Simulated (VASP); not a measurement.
Input of a VASP 6.6.1 run:

INCAR

```
ALGO = Normal
DIPOL = 0.5 0.5 0.285
EDIFF = 1E-6
ENCUT = 520
GGA = PE
IDIPOL = 3
ISIF = 2
ISMEAR = 0
LASPH = T
LCHARG = F
LDIPOL = T
LREAL = F
LWAVE = F
NBANDS = 20
NELM = 60
PREC = Accurate
SIGMA = 0.01
```

KPOINTS

```
k-points
0
Gamma
  12 12 1
```

File POSCAR:

```
Te2Mo
1.0
    3.5613614659      0.0000000000      0.0000000000
   -1.7806807330      3.0842295016      0.0000000000
    0.0000000000      0.0000000000     31.5341825584
Mo Te
1 2
Direct
    0.3333333333      0.6666666667      0.2854045759
    0.6666666667      0.3333333333      0.3421377291
    0.6666666667      0.3333333333      0.2286714228
```

Potentials or basis: VASP PAW PBE potentials, release 64 (Mo_sv, Te).

The run is started by

```bash
$ cat potpaw_PBE.64/Mo_sv/POTCAR potpaw_PBE.64/Te/POTCAR > POTCAR
$ mpirun -np 1 vasp_std > vasp.out
```

(1) Predict the band gap on the k mesh.

(2) Predict the largest force.

Answers

(1) 1.05 eV, direct.

(2) 0.239 eV/Å.

Caveat: spin-orbit coupling is left out, which moves the levels of the heavy elements.

The PBE single point behind this (3 atoms in its input) needed 4.5 min on one MPI rank of Intel Xeon Platinum 8259CL (Skylake/Cascade Lake). The host was shared with other jobs.
